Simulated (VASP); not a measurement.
Here is a VASP 6.6.1 calculation.

The input INCAR:

```
SYSTEM = Al36H
ALGO = Normal ; DIPOL = 0.5 0.5 0.379
EDIFF = 1E-7 ; ENCUT = 520
GGA = PE ; IDIPOL = 3
ISIF = 2 ; ISMEAR = 0
IVDW = 12 ; LASPH = .True.
LCHARG = .False. ; LDIPOL = .True.
LREAL = Auto ; LWAVE = .False.
NBANDS = 78 ; NELM = 80
PREC = Accurate ; SIGMA = 0.1
```

KPOINTS

```
k-points
0
Gamma
  6 6 1
  0 0 0
```

File POSCAR:

```
Al36H
1.0
    5.6288445221      0.0000000000      0.0000000000
   -2.8144222610      4.8747223501      0.0000000000
    0.0000000000      0.0000000000     35.8073562139
Al H
36 1
Direct
    0.1666666667      0.3333333333      0.1117088895
    0.1666666667      0.8333333333      0.1117088895
    0.6666666667      0.3333333333      0.1117088895
    0.6666666667      0.8333333333      0.1117088895
    0.0000000000      0.0000000000      0.1762280837
    0.0000000000      0.5000000000      0.1762280837
    0.5000000000      0.0000000000      0.1762280837
    0.5000000000      0.5000000000      0.1762280837
    0.3333333333      0.1666666667      0.2407472780
    0.3333333333      0.6666666667      0.2407472780
    0.8333333333      0.1666666667      0.2407472780
    0.8333333333      0.6666666667      0.2407472780
    0.0000000000      0.0000000000      0.3052664723
    0.0000000000      0.5000000000      0.3052664723
    0.5000000000      0.0000000000      0.3052664723
    0.5000000000      0.5000000000      0.3052664723
    0.1666666667      0.3333333333      0.3692823671
    0.1666666667      0.8333333333      0.3692823671
    0.6666666667      0.3333333333      0.3692823671
    0.6666666667      0.8333333333      0.3692823671
    0.0000000000      0.0000000000      0.4332765596
    0.0000000000      0.5000000000      0.4332765596
    0.5000000000      0.0000000000      0.4332765596
    0.5000000000      0.5000000000      0.4332765596
    0.3333333333      0.1666666667      0.4981718464
    0.3333333333      0.6666666667      0.4981718464
    0.8333333333      0.1666666667      0.4981718464
    0.8333333333      0.6666666667      0.4981718464
    0.0000000000      0.0000000000      0.5626837009
    0.0000000000      0.5000000000      0.5626837009
    0.5000000000      0.0000000000      0.5626837009
    0.5000000000      0.5000000000      0.5626837009
    0.1666666667      0.3333333333      0.6285679423
    0.1666666667      0.8333333333      0.6285679423
    0.6666666667      0.3333333333      0.6285679423
    0.6666666667      0.8333333333      0.6285679423
    0.1666666667      0.3333333333      0.7207277762
```

Potentials or basis: VASP PAW PBE potentials, release 64 (Al, H).

Command:

```bash
$ cat potpaw_PBE.64/Al/POTCAR potpaw_PBE.64/H/POTCAR > POTCAR
$ mpirun -np 1 vasp_std > vasp.out
```

(1) Estimate the largest force.

(2) Estimate the band gap on the k mesh.

Answers

(1) 0.808 eV/Å.

(2) zero (an odd number of electrons rules out a gap without spin polarisation).

The PBE+D3(BJ) single point behind this (37 atoms in its input) needed 40 min of wall time on one MPI rank of Intel Xeon Platinum 8124M (Skylake/Cascade Lake). The host was shared with other jobs.
